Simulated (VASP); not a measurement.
V, 1 atom in the cell. The typed cell holds 1 atom: a = 2.764 Å, b = 2.587 Å, c = 2.694 Å, α = 57.81°, β = 58.52°, γ = 63.76°. 

| Quantity | Value |
| --- | --- |
| Program | VASP 6.6.1 |
| Task | single point |
| Functional | PBE |
| Potentials or basis | VASP PAW PBE potentials, release 64 (V_sv) |
| Cutoff | 520 eV |
| k mesh | 13 × 14 × 14 |
| Occupations | fermi-dirac, width 0.05 eV |
| Spin | collinear spin, ferromagnetic start |
| Starting moments | [2.0] μB |
| Dipole correction | no |
| Further INCAR settings | ALGO = Normal; EDIFF = 1e-07; NBANDS = 16 |

Potentials or basis: VASP PAW PBE potentials, release 64 (V_sv).

Run with:

```sh
$ cat potpaw_PBE.64/V_sv/POTCAR > POTCAR
$ mpirun -np 1 vasp_std > vasp.out
```

Hardware: 1 thread of Intel Xeon 8259CL, with other jobs on the host.

Question: Estimate the wall time of this run.

Answer: Run time: 5.1 min on 1 thread of Intel Xeon 8259CL (shared host), peak memory 0.48 GiB. Counts: scf iterations 15, k points 1276.
